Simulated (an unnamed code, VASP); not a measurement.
**One calculation of BaRe, two programs**

POSCAR

```
BaRe
1.0
    3.7233438108      0.0000000000      0.0000000000
    0.0000000000      3.7233438108      0.0000000000
    0.0000000000      0.0000000000      3.7233438108
Ba Re
1 1
Direct
    0.0000000000      0.0000000000      0.0000000000
    0.5000000000      0.5000000000      0.5000000000
```

File INCAR.step1:

```
ALGO = Normal
EDIFF = 1E-5
ENCUT = 610
GGA = PE
GGA_COMPAT = F
ISMEAR = 0
LASPH = T
LCHARG = F
LREAL = F
LWAVE = T
NBANDS = 20
NELM = 120
PREC = Accurate
SIGMA = 0.05
```

Contents of INCAR.step2:

```
ALGO = Normal
EDIFF = 1E-6
ENCUT = 610
GGA_COMPAT = F
ISIF = 2
ISMEAR = 0
ISTART = 1
LASPH = T
LCHARG = T
LELF = T
LMIXTAU = T
LREAL = F
LVHAR = T
LWAVE = F
METAGGA = R2SCAN
NBANDS = 20
NELM = 120
PREC = Accurate
SIGMA = 0.05
```

File KPOINTS:

```
k-points
0
Gamma
  8 8 8
```

Input for the unnamed code:

```yaml
crystal:
  lattice:
    - [3.7233438108, 0.0, 0.0]
    - [0.0, 3.7233438108, 0.0]
    - [0.0, 0.0, 3.7233438108]
  atoms:
    - { symbol: Ba, position: [0.0, 0.0, 0.0] }
    - { symbol: Re, position: [0.5, 0.5, 0.5] }
basis:
  ecutwfc: 500
  ecutrho_ratio: 4
kpoints:
  mp_grid: { grid: [8, 8, 8] }
hamiltonian:
  xc: r2scan
scf:
  occupations: { method: gaussian, width: 0.05 }
output:
  forces: true
  stress: true
  eigenvalues: true
  populations: true
  write_density: true
  write_potential: true
  elf: true
  volumetric_format: npy
```

Alike in both runs: task single point; functional r2SCAN; k mesh 8 × 8 × 8; occupations gaussian, width 0.05 eV; no spin polarisation.

|  | VASP | unnamed code |
| --- | --- | --- |
| version | VASP 6.6.1 | unnamed code |
| potentials or method | VASP PAW PBE potentials, release 64 (Ba_sv, Re_sv_GW) | scalar-relativistic, plane waves, PAW |
| plane-wave cutoff (eV) | 610 | 500 |
| valence electrons in the cell | 25 | 25 |

```tsv
	VASP	unnamed code	unnamed code less VASP
gap on the k mesh at the Fermi level (eV)	none	none	-
pressure (GPa)	1.1	-0.4	-1.54
```

VASP's potentials were made for PBE, not for r2SCAN. A gap of «none» marks a metal or a gap that the smearing closes. The functional is the same, so the differences come from potentials, cutoffs and numerics.

Spin-orbit coupling is off throughout.

Cost of the runs:

- unnamed code: 3.4 s of wall time on 2 threads of an Arm Neoverse V2, started by `dft run input.yaml --threads 2 --pin off --max-ram 2662MiB --backend cpu --events-out ev --progress --plain --runs-dir out`.

Each time is that of a single run on a host shared with other jobs, which can slow it. A run may also have computed things that aren't shown. The unnamed code was a development build. These times show the scale of the cost.
